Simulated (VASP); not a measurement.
# SiB2 (R3m) in VASP: further runs, part 2 of 2

VASP 6.6.1. The steps go on from the part before.

### Step 3. Single point, PBE

INCAR

```
SYSTEM = SiB2
ALGO     = Fast           ! electronic algorithm
EDIFF    = 1E-6           ! SCF threshold, eV
ENCUT    = 520            ! plane-wave cutoff, eV
GGA      = PE             ! functional
ISIF     = 2              ! what is computed and relaxed
ISMEAR   = 0              ! smearing method
LASPH    = .TRUE.         ! aspherical terms in the spheres
LCHARG   = .TRUE.         ! write CHGCAR
LELF     = .TRUE.         ! ELF
LREAL    = Auto         
LVHAR    = .TRUE.       
LWAVE    = .FALSE.        ! write WAVECAR
NBANDS   = 38             ! bands
NELM     = 100            ! most SCF steps
PREC     = Accurate       ! precision mode
SIGMA    = 0.1            ! smearing width, eV
```

KPOINTS

```
k-points
0
G
  6 6 6
  0 0 0
```

POSCAR

```
SiB2
1.0
    3.1933834381      1.8437007876      4.5404393289
   -3.1933834381      1.8437007876      4.5404393289
    0.0000000000     -3.6874015752      4.5404393289
Si B
5 10
Direct
    0.7324683076      0.7324683076      0.7324683076
    0.3413984166      0.3413984166      0.3413984166
    0.7236435865      0.1862992365      0.7236435865
    0.7236435865      0.7236435865      0.1862992365
    0.1862992365      0.7236435865      0.7236435865
    0.8758670421      0.3327992186      0.8758670421
    0.3327992186      0.8758670421      0.8758670421
    0.8758670421      0.8758670421      0.3327992186
    0.1365937543      0.6610625289      0.1365937543
    0.1365937543      0.1365937543      0.6610625289
    0.6610625289      0.1365937543      0.1365937543
    0.4934548653      0.4934548653      0.4934548653
    0.1808424157      0.1808424157      0.9186238293
    0.9186238293      0.1808424157      0.1808424157
    0.1808424157      0.9186238293      0.1808424157
```

Potentials or basis: VASP PAW PBE potentials, release 64 (Si, B).

Run with:

```bash
$ cat potpaw_PBE.64/Si/POTCAR potpaw_PBE.64/B/POTCAR > POTCAR
$ mpirun -np 1 vasp_std > vasp.out
```

OUTCAR:

```text
SYSTEM = SiB2
   EDIFF = 1E-6
   ENCUT = 520
   GGA = PE
   ISIF = 2
   ISMEAR = 0
   LASPH = .TRUE.
   LREAL = Auto
   NELM = 100
   PREC = Accurate

 ion  position               nearest neighbor table
   1  0.732  0.732  0.732-   8 2.07   7 2.07   6 2.07   4 2.61   5 2.61   3 2.61
   2  0.341  0.341  0.341-  10 1.98   9 1.98  11 1.98  12 2.07
   3  0.724  0.186  0.724-   6 2.05  12 2.10  11 2.20  10 2.20   1 2.61   4 2.95   5 2.95
   4  0.724  0.724  0.186-   8 2.05  12 2.10  11 2.20   9 2.20   1 2.61   3 2.95   5 2.95
   5  0.186  0.724  0.724-   7 2.05  12 2.10   9 2.20  10 2.20   1 2.61   4 2.95   3 2.95
   6  0.876  0.333  0.876-  14 1.71  13 1.71  11 1.85  10 1.85   3 2.05   1 2.07
   7  0.333  0.876  0.876-  15 1.71  13 1.71   9 1.85  10 1.85   5 2.05   1 2.07
   8  0.876  0.876  0.333-  14 1.71  15 1.71   9 1.85  11 1.85   4 2.05   1 2.07
   9  0.137  0.661  0.137-  15 1.76   7 1.85   8 1.85   2 1.98   5 2.20   4 2.20
  10  0.137  0.137  0.661-  13 1.76   7 1.85   6 1.85   2 1.98   5 2.20   3 2.20
  11  0.661  0.137  0.137-  14 1.76   6 1.85   8 1.85   2 1.98   3 2.20   4 2.20
  12  0.493  0.493  0.493-   2 2.07   4 2.10   3 2.10   5 2.10
  13  0.181  0.181  0.919-  14 1.67  15 1.67   6 1.71   7 1.71  10 1.76
  14  0.919  0.181  0.181-  13 1.67  15 1.67   6 1.71   8 1.71  11 1.76
  15  0.181  0.919  0.181-  13 1.67  14 1.67   7 1.71   8 1.71   9 1.76

  LATTYP: Found a trigonal (rhomboedric) cell.
 ALAT       =     5.8491469187
 COS(alpha) =     0.4038616343

  Lattice vectors:

 A1 = (   3.1933834381,   1.8437007876,   4.5404393289)
 A2 = (  -3.1933834381,   1.8437007876,   4.5404393289)
 A3 = (   0.0000000000,  -3.6874015752,   4.5404393289)

Analysis of symmetry for initial positions (statically):
=====================================================================
 Subroutine PRICEL returns:
 Original cell was already a primitive cell.

 Routine SETGRP: Setting up the symmetry group for a
 trigonal (rhombohedral) supercell.

 Subroutine GETGRP returns: Found  6 space group operations
 (whereof  6 operations were pure point group operations)
 out of a pool of 12 trial point group operations.

The static configuration has the point symmetry C_3v.

Analysis of symmetry for dynamics (positions and initial velocities):
=====================================================================
 Subroutine PRICEL returns:
 Original cell was already a primitive cell.

 Routine SETGRP: Setting up the symmetry group for a
 trigonal (rhombohedral) supercell.

 Subroutine GETGRP returns: Found  6 space group operations
 (whereof  6 operations were pure point group operations)
 out of a pool of 12 trial point group operations.

The dynamic configuration has the point symmetry C_3v.

 Subroutine INISYM returns: Found  6 space group operations
 (whereof  6 operations are pure point group operations),
 and found     1 'primitive' translations

----------------------------------------------------------------------------------------

                                     Primitive cell

  volume of cell :     160.3949

  direct lattice vectors                    reciprocal lattice vectors
[... 102 lines left out ...]
   NGXF,Y,Z  is equivalent  to a cutoff of  27.29, 27.29, 27.29 a.u.
 SYSTEM =  SiB2
   PREC   = accura    normal or accurate (medium, high low for compatibility)
   ISTART =      0    job   : 0-new  1-cont  2-samecut
   ICHARG =      2    charge: 1-file 2-atom 10-const
   ISPIN  =      1    spin polarized calculation?
   LNONCOLLINEAR =      F non collinear calculations
   LSORBIT =      F    spin-orbit coupling
   LASPH  =      T    aspherical Exc in radial PAW
   ENCUT  =  520.0 eV  38.22 Ry    6.18 a.u.  10.88 10.88 10.88*2*pi/ulx,y,z
   NELM   =    100;   NELMIN=  2; NELMDL= -5     # of ELM steps
   EDIFF  = 0.1E-05   stopping-criterion for ELM
   LREAL  =      T    real-space projection
   EDIFFG = 0.1E-04   stopping-criterion for IOM
   NSW    =      0    number of steps for IOM
   IBRION =     -1    ionic relax: 0-MD 1-quasi-New 2-CG
   NFREE  =      0    steps in history (QN), initial steepest desc. (CG)
   ISIF   =      2    stress and relaxation
   ISYM   =      2    0-nonsym 1-usesym 2-fastsym
   POTIM  = 0.5000    time-step for ionic-motion
   TEBEG  =    0.0;   TEEND  =   0.0 temperature during run
   PSTRESS=    0.0 pullay stress
   NELECT =      50.0000    total number of electrons
   NUPDOWN=      -1.0000    fix difference up-down
   EMIN   =  10.00;   EMAX   =-10.00  energy-range for DOS
   EFERMI =   0.00;   METHOD = LEGACY
   ISMEAR =     0;   SIGMA  =   0.10  broadening in eV -4-tet -1-fermi 0-gaus
   EFERMI_NEDOS =   21; number of points for ismear=-14 and -15
   IALGO  =     68    algorithm
   IMIX   =      4    mixing-type and parameters
     AMIX     =   0.40;   BMIX     =  1.00
     AMIX_MAG =   1.60;   BMIX_MAG =  1.00
  volume/ion in A,a.u.               =      10.69        72.16
  Fermi-wavevector in a.u.,A,eV,Ry     =   1.110030  2.097652 16.764637  1.232166
  Thomas-Fermi vector in A             =   2.246576
   LORBIT       =      0    0 simple, 1 ext, 2 COOP (PROOUT), +10 PAW based schemes
   GGA     = PE    functional components
   LHFCALC =     F    Hartree Fock is set to
   AEXX    =    0.0000 exact exchange contribution
   IVDW    =     0    specifies the selected vdW correction
   LEPSILON=     F    determine dielectric tensor
   LRPA    =     F    only Hartree local field effects (RPA)
 non-spin polarized calculation
 RMM-DIIS sequential band-by-band and
 Gauss-broadening in eV      SIGMA  =   0.10
  energy-cutoff  :      520.00
  volume of cell :      160.39
 maximum number of plane-waves:      4354
 NGX is ok and might be reduce to    48

 number of electron      50.0000000 magnetization

 Free energy of the ion-electron system (eV)
  ---------------------------------------------------
  ext. energy  EPLUGINS =         0.00000000
  ---------------------------------------------------
  free energy    TOTEN  =       -87.98375886 eV

  energy without entropy =      -87.96982492  energy(sigma->0) =      -87.97679189

 E-fermi :   6.7184     XC(G=0): -10.8533

 val. band max:        6.7161512388   @ k =   0.5000   0.5000   0.3333
 cond. band min:       6.7640584222   @ k =  -0.3333   0.3333   0.0000
 fundamental gap:      0.0479071834
 Fermi energy:         6.7184245456

 k-point     1 :       0.0000    0.0000    0.0000
  band No.  band energies     occupation
      1      -8.6264      2.00000
      2      -4.7756      2.00000
      3      -4.6240      2.00000
      4      -4.6240      2.00000
      5      -2.2729      2.00000
      6      -1.8819      2.00000
[... 949 lines left out ...]
     36      11.9949      0.00000
     37      12.4363      0.00000

 [... further k-points ...]

 [bands above 37 left out]

------------------------ aborting loop because EDIFF is reached ----------------------------------------

  FORCE on cell =-STRESS in cart. coord.  units (eV):
  Direction    XX          YY          ZZ          XY          YZ          ZX
  --------------------------------------------------------------------------------------
  -------------------------------------------------------------------------------------
  Total       -0.0027135     -0.0027135     -0.0803179      0.0000000      0.0000000      0.0000000
  in kB       -0.0271052     -0.0271052     -0.8022914      0.0000000      0.0000000      0.0000000
  external PRESSURE =      -0.2855006 kB  Pullay stress =       0.0000000 kB

 VOLUME and BASIS-vectors are now :
 -----------------------------------------------------------------------------
  energy-cutoff  :      520.00
  volume of cell :      160.39
      direct lattice vectors                 reciprocal lattice vectors
     3.193383438  1.843700788  4.540439329     0.156573744  0.090397893  0.073414335
    -3.193383438  1.843700788  4.540439329    -0.156573744  0.090397893  0.073414335
     0.000000000 -3.687401575  4.540439329     0.000000000 -0.180795786  0.073414335

 POSITION                                       TOTAL-FORCE (eV/Angst)
 -----------------------------------------------------------------------------------
      0.00000      0.00000      9.97718         0.000000     -0.000000      0.014710
      0.00000      0.00000      4.65030         0.000000     -0.000000     -0.006685
      1.71595     -0.99070      7.41720         0.006755     -0.003900      0.008863
      0.00000      1.98140      7.41720         0.000000      0.007800      0.008863
     -1.71595     -0.99070      7.41720        -0.006755     -0.003900      0.008863
      1.73422     -1.00125      9.46470        -0.011866      0.006851     -0.011903
     -1.73422     -1.00125      9.46470         0.011866      0.006851     -0.011903
      0.00000      2.00251      9.46470         0.000000     -0.013702     -0.011903
     -1.67483      0.96696      4.24191         0.009918     -0.005726     -0.008951
      0.00000     -1.93393      4.24191         0.000000      0.011452     -0.008951
      1.67483      0.96696      4.24191        -0.009918     -0.005726     -0.008951
      0.00000      0.00000      6.72151         0.000000     -0.000000     -0.000204
      0.00000     -2.72050      5.81316         0.000000      0.017133      0.009384
      2.35602      1.36025      5.81316        -0.014838     -0.008567      0.009384
     -2.35602      1.36025      5.81316         0.014838     -0.008567      0.009384
 -----------------------------------------------------------------------------------
    total drift:                               -0.000000      0.000000     -0.001161

  FREE ENERGIE OF THE ION-ELECTRON SYSTEM (eV)
  ---------------------------------------------------
  free  energy   TOTEN  =       -87.9837588592 eV

  energy  without entropy=      -87.9698249246  energy(sigma->0) =      -87.97679189
```

Wall time 7.7 min (1 thread of Oxide Virtual Turin-like, shared host); peak memory 0.33 GiB.

What came out:

* Free energy: -87.9838 eV
* Pressure: 0.0 GPa
* Largest force: 0.020 eV/Å
* Band gap on the k mesh: zero (bands 25 and 26 overlap by 1.83 eV)

Forces in eV/Å, atoms in the order of the input:
```
Si   0.000  0.000  0.015
Si   0.000  0.000 -0.007
Si   0.007 -0.004  0.009
Si   0.000  0.008  0.009
Si  -0.007 -0.004  0.009
B   -0.012  0.007 -0.012
B    0.012  0.007 -0.012
B    0.000 -0.014 -0.012
B    0.010 -0.006 -0.009
B    0.000  0.011 -0.009
B   -0.010 -0.006 -0.009
B    0.000  0.000  0.000
B    0.000  0.017  0.009
B   -0.015 -0.009  0.009
B    0.015 -0.009  0.009
```

Levels at points of the mesh, in eV from the Fermi level:
```
           k point  band 23  band 24  band 25  band 26  band 27  band 28
(0.00, 0.00, 0.00)    -0.38    -0.38     1.46     1.46     1.81     1.81
(0.50, 0.00, 0.00)    -1.45    -1.16    -0.48    -0.05     1.28     2.28
(0.50, 0.50, 0.00)    -1.20    -0.91    -0.57     0.11     1.20     1.38
(0.50, 0.50, 0.50)    -1.13    -1.13     0.21     0.21     0.31     0.88
```

### Step 4. Single point, PBE

INCAR

```
  ALGO = Fast
  EDIFF = 1E-7
  ENCUT = 520
  GGA = PE
  ISIF = 2
  ISMEAR = 0
  LASPH = True
  LCHARG = True
  LELF = True
  LREAL = Auto
  LVHAR = True
  LWAVE = False
  NBANDS = 38
  NELM = 80
  PREC = Accurate
  SIGMA = 0.2
```

KPOINTS

```
k-points
0
Gamma
  6 6 6
```

POSCAR is that of step 3.

Run with:

```bash
$ cat potpaw_PBE.64/Si/POTCAR potpaw_PBE.64/B/POTCAR > POTCAR
$ mpirun -np 1 vasp_std > vasp.out
```

Wall time 8.1 min (1 thread of Oxide Virtual Turin-like, shared host); peak memory 0.33 GiB.

Results (log left out):

- Free energy: -88.0058 eV
- Pressure: 0.0 GPa
- Largest force: 0.030 eV/Å
- Band gap on the k mesh: zero (bands 25 and 26 overlap by 1.83 eV)

Forces in eV/Å, atoms in the order of the input:
```
Si   0.000  0.000  0.014
Si   0.000  0.000 -0.001
Si   0.006 -0.004  0.006
Si   0.000  0.007  0.006
Si  -0.006 -0.004  0.006
B   -0.015  0.009 -0.012
B    0.015  0.009 -0.012
B    0.000 -0.018 -0.012
B    0.008 -0.005 -0.009
B    0.000  0.009 -0.009
B   -0.008 -0.005 -0.009
B    0.000  0.000  0.002
B    0.000  0.029  0.010
B   -0.025 -0.014  0.010
B    0.025 -0.014  0.010
```

Stress tensor (GPa, compression positive):
```
 0.03  0.00  0.00
 0.00  0.03  0.00
 0.00  0.00 -0.09
```

Levels at points of the mesh, in eV from the Fermi level:
| k point | band 23 | band 24 | band 25 | band 26 | band 27 | band 28 |
| --- | --- | --- | --- | --- | --- | --- |
| (0.00, 0.00, 0.00) | -0.40 | -0.40 | 1.45 | 1.45 | 1.80 | 1.80 |
| (0.50, 0.00, 0.00) | -1.46 | -1.17 | -0.50 | -0.06 | 1.27 | 2.27 |
| (0.50, 0.50, 0.00) | -1.21 | -0.93 | -0.58 | 0.09 | 1.19 | 1.37 |
| (0.50, 0.50, 0.50) | -1.15 | -1.15 | 0.20 | 0.20 | 0.30 | 0.87 |

### Step 5. Summary

```csv
cell,k mesh,smearing,gap on the mesh (eV),pressure (GPa),largest force (eV/Å)
"a = 5.834 Å, angles 66.5°, 15 atoms, atomic positions A",3 × 3 × 3,gaussian 0.2 eV,none,0.2,0.03
"a = 5.849 Å, angles 66.2°, 15 atoms, atomic positions B",6 × 6 × 6,gaussian 0.1 eV,none,0.0,0.02
"a = 5.849 Å, angles 66.2°, 15 atoms, atomic positions B",6 × 6 × 6,gaussian 0.2 eV,none,0.0,0.03
```

Alike in all rows: task single point; level PBE; potentials or basis VASP PAW PBE potentials, release 64 (Si, B); no spin polarisation; cutoff (eV) 520.

Caveats: some runs use coarse meshes.

Absolute energies hang on the potentials; compare differences alone.

The gap in the log of VASP goes by the Fermi energy; the results here count the filled bands.